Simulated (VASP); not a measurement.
Runs of VASP 6.6.1 on MoS2. Symmetry: R3m, No. 160, trigonal system. The conventional cell has a = 3.175 Å, b = 3.175 Å, c = 18.582 Å, α = 90.00°, β = 90.00°, γ = 120.00°. Mo (site symmetry 3m) has 6 S at 2.40 Å and 6 Mo at 3.18 Å within 3.2 Å. S (site symmetry 3m) has 3 Mo at 2.40 Å and 7 S at 3.11 to 3.18 Å within 3.2 Å. S (site symmetry 3m) has 3 Mo at 2.40 Å and 7 S at 3.11 to 3.18 Å within 3.2 Å. 

```tsv
level	k mesh	smearing	gap on the mesh (eV)	pressure (GPa)	largest force (eV/Å)
r2SCAN	6 × 6 × 6	gaussian 0.01 eV	1.05	1.2	0.05
PBEsol	6 × 6 × 6	methfessel-paxton 0.001 eV	0.93	-2.5	0.14
PBEsol	5 × 5 × 5	gaussian 0.01 eV	(a)	-2.5	0.14
PBEsol	6 × 6 × 6	gaussian 0.01 eV	0.93	-2.5	0.14
```

Alike in all rows: task single point; potentials or basis VASP PAW PBE potentials, release 64 (Mo_sv, S); no spin polarisation; cell as given; cutoff (eV) 520.

Problem. Estimate the missing entries.

Solution. (a) 0.99.

Caveats: some runs use coarse meshes; the PAW data sets were made with another functional, which shifts forces and pressure a little.

A k mesh can miss the band edges, and the runs leave out spin-orbit coupling on Mo.

Wall times with 3 atoms in the input: PBEsol single point (3 runs), 28 to 46 s each; r2SCAN single point, 3 min. They ran on one MPI rank of Intel Xeon 6975P-C (Granite Rapids). Launch command: `mpirun -np 1 vasp_std > vasp.out`. This isn't a like-for-like benchmark. The hosts were shared with other jobs.
